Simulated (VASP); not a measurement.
# CuI (Cmcm) in VASP: further runs

CuI is run at these levels: LDA; tasks: single point.

All numbers are computed with VASP 6.6.1; they aren't measurements. Logs are shortened: lines on timing, memory, paths and dates and some standing lists are left out, and cuts for length are marked.

## (1) The cell of the first run

Symmetry: Cmcm, No. 63, orthorhombic system. The conventional cell has a = 7.466 Å, b = 7.422 Å, c = 4.307 Å, α = 90.00°, β = 90.00°, γ = 90.00°. Within 3.2 Å of Cu (site symmetry m2m) lie 2 Cu at 2.46 Å and 3 I at 2.58 to 2.59 Å. Within 3.4 Å of I (site symmetry m2m) lie 3 Cu at 2.58 to 2.59 Å.

## (2) Single point, LDA

INCAR reads:

```
SYSTEM = CuI
ALGO = Normal
EDIFF = 1E-6
ENCUT = 600
GGA = CA
GGA_COMPAT = .FALSE.
ISIF = 2
ISMEAR = 0
LASPH = .TRUE.
LCHARG = .FALSE.
LREAL = .FALSE.
LWAVE = .FALSE.
NBANDS = 26
NELM = 120
PREC = Accurate
SIGMA = 0.01
```

KPOINTS reads:

```
k-points
0
G
  4 4 6
  0 0 0
```

POSCAR reads:

```
CuI
1.0
    3.7331675900     -3.7110863700      0.0000000000
    3.7331675900      3.7110863700      0.0000000000
    0.0000000000      0.0000000000      4.3069976700
Cu I
2 2
Direct
    0.4204388300      0.5795611700      0.7500000000
    0.5795611700      0.4204388300      0.2500000000
    0.7700426800      0.2299573200      0.7500000000
    0.2299573200      0.7700426800      0.2500000000
```

Potentials or basis: VASP PAW LDA potentials, release 64 (Cu, I).

Command:

```
$ cat potpaw_LDA.64/Cu/POTCAR potpaw_LDA.64/I/POTCAR > POTCAR
$ mpirun -np 1 vasp_std > vasp.out
```

OUTCAR:

```text
SYSTEM = CuI
   EDIFF = 1E-6
   ENCUT = 600
   GGA = CA
   ISIF = 2
   ISMEAR = 0
   LASPH = .TRUE.
   LREAL = .FALSE.
   NELM = 120
   PREC = Accurate

 ion  position               nearest neighbor table
   1  0.420  0.580  0.750-   2 2.46   2 2.46   4 2.58   4 2.58   3 2.59
   2  0.580  0.420  0.250-   1 2.46   1 2.46   3 2.58   3 2.58   4 2.59
   3  0.770  0.230  0.750-   2 2.58   2 2.58   1 2.59
   4  0.230  0.770  0.250-   1 2.58   1 2.58   2 2.59

  LATTYP: Found a base centered orthorhombic cell.
 ALAT       =     7.4221727400
 B/A-ratio  =     1.0059500690
 C/A-ratio  =     0.5802879859

  Lattice vectors:

 A1 = (  -3.7331675900,  -3.7110863700,   0.0000000000)
 A2 = (   3.7331675900,  -3.7110863700,   0.0000000000)
 A3 = (   0.0000000000,   0.0000000000,   4.3069976700)

Analysis of symmetry for initial positions (statically):
=====================================================================
 Subroutine PRICEL returns:
 Original cell was already a primitive cell.

 Routine SETGRP: Setting up the symmetry group for a
 base centered orthorhombic supercell.

 Subroutine GETGRP returns: Found  8 space group operations
 (whereof  4 operations were pure point group operations)
 out of a pool of  8 trial point group operations.

The static configuration has the point symmetry C_2h.
 The point group associated with its full space group is D_2h.

Analysis of symmetry for dynamics (positions and initial velocities):
=====================================================================
 Subroutine PRICEL returns:
 Original cell was already a primitive cell.

 Routine SETGRP: Setting up the symmetry group for a
 base centered orthorhombic supercell.

 Subroutine GETGRP returns: Found  8 space group operations
 (whereof  4 operations were pure point group operations)
 out of a pool of  8 trial point group operations.

The dynamic configuration has the point symmetry C_2h.
 The point group associated with its full space group is D_2h.

 Subroutine INISYM returns: Found  8 space group operations
 (whereof  4 operations are pure point group operations),
 and found     1 'primitive' translations

----------------------------------------------------------------------------------------

                                     Primitive cell

[... 90 lines left out ...]
   LSORBIT =      F    spin-orbit coupling
   LASPH  =      T    aspherical Exc in radial PAW
   ENCUT  =  600.0 eV  44.10 Ry    6.64 a.u.  10.51 10.51  8.60*2*pi/ulx,y,z
   NELM   =    120;   NELMIN=  2; NELMDL= -5     # of ELM steps
   EDIFF  = 0.1E-05   stopping-criterion for ELM
   LREAL  =      F    real-space projection
   EDIFFG = 0.1E-04   stopping-criterion for IOM
   NSW    =      0    number of steps for IOM
   IBRION =     -1    ionic relax: 0-MD 1-quasi-New 2-CG
   NFREE  =      0    steps in history (QN), initial steepest desc. (CG)
   ISIF   =      2    stress and relaxation
   ISYM   =      2    0-nonsym 1-usesym 2-fastsym
   POTIM  = 0.5000    time-step for ionic-motion
   TEBEG  =    0.0;   TEEND  =   0.0 temperature during run
   PSTRESS=    0.0 pullay stress
   NELECT =      36.0000    total number of electrons
   NUPDOWN=      -1.0000    fix difference up-down
   EMIN   =  10.00;   EMAX   =-10.00  energy-range for DOS
   EFERMI =   0.00;   METHOD = LEGACY
   ISMEAR =     0;   SIGMA  =   0.01  broadening in eV -4-tet -1-fermi 0-gaus
   EFERMI_NEDOS =   21; number of points for ismear=-14 and -15
   IALGO  =     38    algorithm
   IMIX   =      4    mixing-type and parameters
     AMIX     =   0.40;   BMIX     =  1.00
     AMIX_MAG =   1.60;   BMIX_MAG =  1.00
  volume/ion in A,a.u.               =      29.83       201.34
  Fermi-wavevector in a.u.,A,eV,Ry     =   1.097947  2.074818 16.401647  1.205487
  Thomas-Fermi vector in A             =   2.234316
   LORBIT       =      0    0 simple, 1 ext, 2 COOP (PROOUT), +10 PAW based schemes
   GGA     = CA    functional components
   LHFCALC =     F    Hartree Fock is set to
   AEXX    =    0.0000 exact exchange contribution
   IVDW    =     0    specifies the selected vdW correction
   LEPSILON=     F    determine dielectric tensor
   LRPA    =     F    only Hartree local field effects (RPA)
 non-spin polarized calculation
 Gauss-broadening in eV      SIGMA  =   0.01
  energy-cutoff  :      600.00
  volume of cell :      119.34
 maximum number of plane-waves:      4018
   NGX = 21   NGY = 21   NGZ = 17

 number of electron      35.9999992 magnetization

 Free energy of the ion-electron system (eV)
  ---------------------------------------------------
  ext. energy  EPLUGINS =         0.00000000
  ---------------------------------------------------
  free energy    TOTEN  =       -13.50775509 eV

  energy without entropy =      -13.50775509  energy(sigma->0) =      -13.50775509

 E-fermi :   3.6718     XC(G=0):  -8.9756

 val. band max:        3.5902230897   @ k =   0.0000   0.0000   0.0000
 cond. band min:       4.4858452694   @ k =   0.0000   0.0000   0.0000
 fundamental gap:      0.8956221797
 Fermi energy:         3.6718424652

 k-point     1 :       0.0000    0.0000    0.0000
  band No.  band energies     occupation
      1     -10.2445      2.00000
      2      -9.4999      2.00000
      3      -1.9548      2.00000
      4      -0.6401      2.00000
      5      -0.4239      2.00000
      6      -0.3209      2.00000
[... 685 lines left out ...]
     25      12.2643      0.00000
     26      12.2647      0.00000

 [... further k-points ...]

------------------------ aborting loop because EDIFF is reached ----------------------------------------

  FORCE on cell =-STRESS in cart. coord.  units (eV):
  Direction    XX          YY          ZZ          XY          YZ          ZX
  --------------------------------------------------------------------------------------
  -------------------------------------------------------------------------------------
  Total       -1.0346455     -2.7438539     -3.2102895      0.0000000      0.0000000      0.0000000
  in kB      -13.8905349    -36.8373506    -43.0994375      0.0000000      0.0000000      0.0000000
  external PRESSURE =     -31.2757743 kB  Pullay stress =       0.0000000 kB

 VOLUME and BASIS-vectors are now :
 -----------------------------------------------------------------------------
  energy-cutoff  :      600.00
  volume of cell :      119.34
      direct lattice vectors                 reciprocal lattice vectors
     3.733167590 -3.711086370  0.000000000     0.133934518 -0.134731437  0.000000000
     3.733167590  3.711086370  0.000000000     0.133934518  0.134731437  0.000000000
     0.000000000  0.000000000  4.306997670     0.000000000  0.000000000  0.232180297

 POSITION                                       TOTAL-FORCE (eV/Angst)
 -----------------------------------------------------------------------------------
      3.73317      0.59052      3.23025         0.000000     -0.027545     -0.000000
      3.73317     -0.59052      1.07675         0.000000      0.027545      0.000000
      3.73317     -2.00430      3.23025         0.000000      0.378305     -0.000000
      3.73317      2.00430      1.07675         0.000000     -0.378305     -0.000000
 -----------------------------------------------------------------------------------
    total drift:                                0.000000      0.000000     -0.000000

  FREE ENERGIE OF THE ION-ELECTRON SYSTEM (eV)
  ---------------------------------------------------
  free  energy   TOTEN  =       -13.5077550851 eV

  energy  without entropy=      -13.5077550851  energy(sigma->0) =      -13.50775509
```

Run time: 37 s. Hardware: 1 thread of Intel Xeon 6975P-C (Granite Rapids), shared host; peak memory 0.25 GiB.

Results:

```
Free energy            : -13.5078 eV
Pressure               : -3.1 GPa
Largest force          : 0.378 eV/Å
Band gap on the k mesh : 0.90 eV
```

Forces on the atoms (eV/Å):
```
Cu   0.000 -0.028  0.000
Cu   0.000  0.028  0.000
I    0.000  0.378  0.000
I    0.000 -0.378  0.000
```

Caveat: the cell stands under tension; spin-orbit coupling is left out, which moves the levels of the heavy elements.

## (3) Single point, LDA, non-collinear spin, zero start, spin-orbit coupling

INCAR reads:

```
SYSTEM = CuI
  PREC = Accurate
  ENCUT = 600
  EDIFF = 1E-6
  ISMEAR = 0
  SIGMA = 0.01
  LREAL = .FALSE.
  LASPH = .TRUE.
  NELM = 200
  ALGO = Normal
  ISIF = 2
  LWAVE = .FALSE.
  LCHARG = .FALSE.
  MAGMOM = 0 0 0 0 0 0 0 0 0 0 0 0
  LORBIT = 11
  LSORBIT = .TRUE.
  GGA_COMPAT = .FALSE.
  LORBMOM = .TRUE.
  LMAXMIX = 4
  NBANDS = 50
```

KPOINTS reads:

```
Automatic mesh
0
G
  4 4 6
  0 0 0
```

POSCAR is that of step 2.

Potentials or basis: VASP PAW LDA potentials, release 64 (Cu, I).

Command:

```
$ cat potpaw_LDA.64/Cu/POTCAR potpaw_LDA.64/I/POTCAR > POTCAR
$ mpirun -np 1 vasp_ncl > vasp.out
```

Run time: 3.8 min. Hardware: 1 thread of Intel Xeon 6975P-C (Granite Rapids), shared host; peak memory 0.55 GiB.

Results (log left out):

- Free energy: -13.7934 eV
- Pressure: -2.8 GPa
- Largest force: 0.349 eV/Å
- Net moment: 0.00 μB per cell
- Valence electrons inside the program's atomic spheres: Cu 9.97; I 4.29

Forces on the atoms (eV/Å):
```
Cu   0.000 -0.028  0.000
Cu   0.000  0.028  0.000
I    0.000  0.349  0.000
I    0.000 -0.349  0.000
```

Stress tensor (GPa, compression positive):
```
-1.15  0.00  0.00
 0.00 -3.30  0.00
 0.00  0.00 -4.00
```

Moments on the atoms (μB; x, y, z):
```
Cu  0.00 0.00 0.00
Cu  0.00 0.00 0.00
I   0.00 0.00 0.00
I   0.00 0.00 0.00
```
